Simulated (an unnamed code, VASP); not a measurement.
## One calculation of Ta2Co7Ni7, two programs

The input INCAR:

```
SYSTEM = Ta2Co7Ni7
  PREC = Accurate
  ENCUT = 520
  EDIFF = 1E-6
  ISMEAR = -1
  SIGMA = 0.2421
  LREAL = Auto
  LASPH = .TRUE.
  NELM = 60
  ALGO = Normal
  ISIF = 2
  LWAVE = .FALSE.
  LCHARG = .FALSE.
  GGA = PE
  NBANDS = 92
```

KPOINTS

```
regular mesh
0
G
  4 4 4
  0 0 0
```

The input POSCAR:

```
Ta2Co7Ni7
1.0
    5.6289370000      0.2476520000      0.1288210000
    0.2476520000      5.7582790000     -0.1194910000
    0.1288210000     -0.1194910000      5.9706240000
Co Ni Ta
7 7 2
Direct
    0.6232181750      0.2881294317      0.5759167891
    0.4853699176      0.4029574231      0.9694283362
    0.1535846380      0.7093918276      0.1123883451
    0.5633320438      0.6630664343      0.6151312073
    0.8758898921      0.0450675798      0.8871712694
    0.1311340244      0.7081312649      0.7230620999
    0.3195780498      0.5051405527      0.3673899810
    0.4927746917      0.9123081517      0.8730924774
    0.6211008092      0.7830465554      0.2451263472
    0.2835850928      0.9476713849      0.4295115522
    0.8606976130      0.4776038302      0.9683076593
    0.8616988290      0.4794814586      0.4068784158
    0.6922129618      0.1781823175      0.1663399735
    0.8798366807      0.9569746054      0.4821474571
    0.1141635130      0.2766727317      0.6808453445
    0.1564980127      0.2194862655      0.1636051265
```

Input for the unnamed code:

```yaml
crystal:
  lattice:
    - [5.628937, 0.247652, 0.128821]
    - [0.247652, 5.758279, -0.119491]
    - [0.128821, -0.119491, 5.970624]
  atoms:
    - { symbol: Co, position: [0.623218175, 0.2881294317, 0.5759167891] }
    - { symbol: Co, position: [0.4853699176, 0.4029574231, 0.9694283362] }
    - { symbol: Co, position: [0.153584638, 0.7093918276, 0.1123883451] }
    - { symbol: Co, position: [0.5633320438, 0.6630664343, 0.6151312073] }
    - { symbol: Co, position: [0.8758898921, 0.0450675798, 0.8871712694] }
    - { symbol: Co, position: [0.1311340244, 0.7081312649, 0.7230620999] }
    - { symbol: Co, position: [0.3195780498, 0.5051405527, 0.367389981] }
    - { symbol: Ni, position: [0.4927746917, 0.9123081517, 0.8730924774] }
    - { symbol: Ni, position: [0.6211008092, 0.7830465554, 0.2451263472] }
    - { symbol: Ni, position: [0.2835850928, 0.9476713849, 0.4295115522] }
    - { symbol: Ni, position: [0.860697613, 0.4776038302, 0.9683076593] }
    - { symbol: Ni, position: [0.861698829, 0.4794814586, 0.4068784158] }
    - { symbol: Ni, position: [0.6922129618, 0.1781823175, 0.1663399735] }
    - { symbol: Ni, position: [0.8798366807, 0.9569746054, 0.4821474571] }
    - { symbol: Ta, position: [0.114163513, 0.2766727317, 0.6808453445] }
    - { symbol: Ta, position: [0.1564980127, 0.2194862655, 0.1636051265] }
basis:
  ecutwfc: 420
kpoints:
  mp_grid: { grid: [4, 4, 4] }
hamiltonian:
  xc: pbe
scf:
  occupations: { method: fermi_dirac, width: 0.2421 }
output:
  forces: true
  stress: true
  eigenvalues: true
  populations: true
  write_density: true
  write_potential: true
  elf: true
  volumetric_format: npy
```

Alike in both runs: task single point; functional PBE; k mesh 4 × 4 × 4; occupations fermi-dirac, width 0.2421 eV; no spin polarisation.

```csv
,VASP,unnamed code
version,VASP 6.6.1,unnamed code
potentials or method,"VASP PAW PBE potentials, release 64 (Co, Ni, Ta_pv)","scalar-relativistic, plane waves, PAW"
plane-wave cutoff (eV),520,420
valence electrons in the cell,155,271
```

The unnamed code gave:

| Quantity | Value |
| --- | --- |
| gap on the k mesh at the Fermi level (eV) | none |
| rms of the force components (eV/Å) | 1.672 |

Task: Which values does VASP return?

Result: gap on the k mesh at the Fermi level (eV): none; rms of the force components (eV/Å): 1.646.

Atom by atom the forces differ by 0.034 eV/Å (rms over components). A gap of «none» marks a metal or a gap that the smearing closes. VASP's potentials hold 155 valence electrons a cell and the unnamed code's 271, so a difference there can come from the potentials and not from the codes.

Spin-orbit coupling is off throughout.

Run times:

- unnamed code: 71 s of wall time on 2 threads of an Intel Xeon Platinum 8375C (Ice Lake), started by `dft run input.yaml --threads 2 --pin off --max-ram 5120MiB --backend cpu --events-out ev --progress --plain --runs-dir out`.

Each run was timed once on a host shared with other jobs, which can slow it. A time includes anything else that the run computed. The unnamed code was a development build. These times show the scale of the cost.
